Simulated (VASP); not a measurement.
A run of VASP 6.6.1 is set up as follows.

Contents of POSCAR:

```
MnS
1.0
    3.9760000000      0.0000000000      0.0000000000
   -1.9880000000      3.4433170100      0.0000000000
    0.0000000000      0.0000000000      6.4320000000
Mn S
2 2
Direct
    0.3333333300      0.6666666700      0.0000000000
    0.6666666700      0.3333333300      0.5000000000
    0.3333333300      0.6666666700      0.3850000000
    0.6666666700      0.3333333300      0.8850000000
```

Contents of INCAR.step1:

```
SYSTEM = MnS
PREC     = Accurate       ! precision mode
ENCUT    = 520            ! plane-wave cutoff, eV
ISMEAR   = -1             ! smearing method
SIGMA    = 0.05           ! smearing width, eV
LREAL    = .False.        ! projectors in reciprocal space
LASPH    = .True.         ! aspherical terms in the spheres
NELM     = 100            ! most SCF steps
NBANDS   = 27             ! bands
GGA      = PE             ! functional
ALGO     = Normal         ! electronic algorithm
EDIFF    = 1E-4           ! SCF threshold, eV
LWAVE    = .True.         ! write WAVECAR
LCHARG   = .False.        ! write CHGCAR
```

The input INCAR.step2:

```
SYSTEM = MnS
PREC     = Accurate       ! precision mode
ENCUT    = 520            ! plane-wave cutoff, eV
EDIFF    = 1E-7           ! SCF threshold, eV
ISMEAR   = -1             ! smearing method
SIGMA    = 0.05           ! smearing width, eV
LREAL    = .False.        ! projectors in reciprocal space
LASPH    = .True.         ! aspherical terms in the spheres
NELM     = 100            ! most SCF steps
ALGO     = Normal         ! electronic algorithm
ISIF     = 2              ! what is computed and relaxed
LWAVE    = .False.        ! write WAVECAR
LCHARG   = .True.         ! write CHGCAR
METAGGA  = R2SCAN         ! meta-GGA
LMIXTAU  = .True.       
LELF     = .True.         ! ELF
LVHAR    = .True.       
NBANDS   = 27             ! bands
ISTART   = 1
```

File KPOINTS:

```
Automatic mesh
0
Gamma
  8 8 5
  0 0 0
```

Potentials or basis: VASP PAW PBE potentials, release 64 (Mn_pv, S).

Run with:

```console
$ cat potpaw_PBE.64/Mn_pv/POTCAR potpaw_PBE.64/S/POTCAR > POTCAR
$ cp INCAR.step1 INCAR
$ mpirun -np 1 vasp_std > vasp.out
$ cp INCAR.step2 INCAR
$ mpirun -np 1 vasp_std > vasp.out
```

(1) Estimate the band gap on the k mesh.

(2) Estimate the pressure.

Answers

(1) zero (band 19 reaches 4.63 eV, above the bottom of band 20 at 3.60 eV).

(2) -20.7 GPa.

Caveat: the PAW data sets were made with another functional, which shifts forces and pressure a little; the run has no spin polarisation; semilocal functionals often make such compounds metallic where correlation or magnetic order opens a gap, which also shifts bond lengths.

Run time: the r2SCAN single point behind this (4 atoms in its input) took 5.6 min on one MPI rank of virtual AMD Turin. The host was shared with other jobs, which can slow a run.
